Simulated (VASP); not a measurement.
Input of a VASP 6.6.1 run:

The input INCAR:

```
ALGO = Normal
EDIFF = 1E-6
ENCUT = 500
GGA = PS
GGA_COMPAT = False
ISIF = 2
ISMEAR = 0
LASPH = True
LCHARG = False
LREAL = False
LWAVE = False
NBANDS = 16
NELM = 120
PREC = Accurate
SIGMA = 0.1
```

KPOINTS

```
k-points
0
Gamma
  12 12 12
```

File POSCAR:

```
InSb
1.0
    0.0000000000      3.2395000000      3.2395000000
    3.2395000000      0.0000000000      3.2395000000
    3.2395000000      3.2395000000      0.0000000000
In Sb
1 1
Direct
    0.0000000000      0.0000000000      0.0000000000
    0.2500000000      0.2500000000      0.2500000000
```

Potentials or basis: VASP PAW PBE potentials, release 64 (In_d, Sb).

Run with:

```bash
$ cat potpaw_PBE.64/In_d/POTCAR potpaw_PBE.64/Sb/POTCAR > POTCAR
$ mpirun -np 1 vasp_std > vasp.out
```

(1) Estimate the band gap on the k mesh.

(2) What does it give for the pressure?

## Answers

(1) zero (filled and empty bands touch).

(2) 0.8 GPa.

Caveat: semilocal functionals underestimate gaps, and a narrow one can read as zero; the PAW data sets were made with another functional, which shifts forces and pressure a little; spin-orbit coupling is left out, which moves the levels of the heavy elements.

The PBEsol single point behind this (2 atoms in its input) took 52 s (wall time) on one MPI rank of Intel Xeon 8481C. The host was shared with other jobs.
